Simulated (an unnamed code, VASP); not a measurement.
# NaH: VASP beside the unnamed code

```
CELL_PARAMETERS angstrom
3.38544 0.00000 0.00000
-1.69272 2.93188 0.00000
0.00000 0.00000 14.28179
ATOMIC_POSITIONS crystal
Na 0.00000 0.00000 0.99673
Na 0.33333 0.66667 0.20327
Na 0.00000 0.00000 0.40438
Na 0.66667 0.33333 0.60000
Na 0.33333 0.66667 0.79562
H 0.66667 0.33333 0.10000
H 0.66667 0.33333 0.30650
H 0.33333 0.66667 0.50211
H 0.00000 0.00000 0.69789
H 0.66667 0.33333 0.89350
```

Alike in both runs: functional PBE; k mesh 9 × 9 × 3; occupations gaussian, width 0.02 eV; no spin polarisation.

The unnamed code relaxed the structure, and its values are those at the end. VASP's run is a single point on that final structure, the one shown.

```csv
,VASP,unnamed code
version,VASP 6.6.1,unnamed code
potentials or method,"VASP PAW PBE potentials, release 64 (Na_pv, H)","scalar-relativistic, plane waves, PAW"
plane-wave cutoff (eV),520,420
valence electrons in the cell,40,50
```

```tsv
	VASP	unnamed code	unnamed code less VASP
gap on the k mesh at the Fermi level (eV)	3.17	3.17	0.000
least direct gap on the mesh (eV)	3.37	3.37	0.000
pressure (GPa)	0.0	0.0	+0.03
```

With one functional, cell and mesh, what is left measures potentials, basis and numerics. VASP's potentials hold 40 valence electrons a cell and the unnamed code's 50, so a difference there can come from the potentials and not from the codes.

Run times:

- unnamed code: 33 s of wall time on 1 thread of an Arm Neoverse V1, started by `dft run input.yaml --threads 1 --pin off --max-ram 2560MiB --backend cpu --events-out ev --progress --plain --runs-dir out`.

Each time is that of a single run on a shared host, so it is rough. The unnamed code's time covers its whole relaxation, of 5 steps. The unnamed code was a development build. These times show the scale of the cost.
